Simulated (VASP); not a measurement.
GaSb: single point with PBE

GaSb:

```
Ga Sb
1.0
     0.00000    3.10692    3.10692
     3.10692    0.00000    3.10692
     3.10692    3.10692    0.00000
Ga Sb
1 1
Direct
  0.00000 0.00000 0.00000
  0.76609 0.73391 0.73391
```

This cell differs from its parent crystal: all Sb atoms moved -0.100 Å, as atom 2 along Cartesian [1 0 0].

```yaml
Program: VASP 6.6.1
Task: single point
Functional: PBE
Potentials_or_basis: VASP PAW PBE potentials, release 64 (Ga_d, Sb)
Cutoff: 500 eV
k_mesh: 16 × 16 × 16
Occupations: gaussian, width 0.15 eV
Spin: no spin polarisation
```

| Item | Value |
| --- | --- |
| Pressure | 0.3 GPa |
| Largest force | 0.718 eV/Å |
| Band gap on the k mesh | zero (bands 9 and 10 overlap by 0.03 eV) |

Forces in eV/Å, atoms in the order of the input:
```
Ga  -0.718  0.000  0.000
Sb   0.718  0.000  0.000
```

Stress tensor (GPa, compression positive):
```
 0.12  0.00  0.00
 0.00  0.32 -1.67
 0.00 -1.67  0.32
```

Levels at points of the mesh, in eV from the Fermi level:
| k point | band 7 | band 8 | band 9 | band 10 | band 11 | band 12 |
| --- | --- | --- | --- | --- | --- | --- |
| (0.00, 0.00, 0.00) | -0.50 | -0.50 | -0.18 | 0.07 | 2.39 | 2.57 |
| (0.50, 0.00, 0.00) | -6.14 | -1.49 | -1.11 | -0.02 | 3.23 | 3.75 |
| (0.00, 0.50, 0.00) | -6.55 | -1.43 | -1.09 | 0.24 | 3.34 | 3.86 |
| (0.50, 0.50, 0.00) | -6.82 | -2.61 | -2.60 | 0.74 | 1.12 | 8.19 |
| (0.00, 0.50, 0.50) | -6.77 | -2.73 | -2.52 | 0.64 | 1.24 | 8.02 |

Run time: 8.9 min on 1 thread of Oxide Virtual Turin-like Processor (shared host), peak memory 0.63 GiB.

Caveat: the cell differs from its parent crystal (all Sb atoms moved -0.100 Å, as atom 2 along Cartesian [1 0 0]); semilocal functionals underestimate gaps, and a narrow one can read as zero; spin-orbit coupling is left out, which moves the levels of the heavy elements.
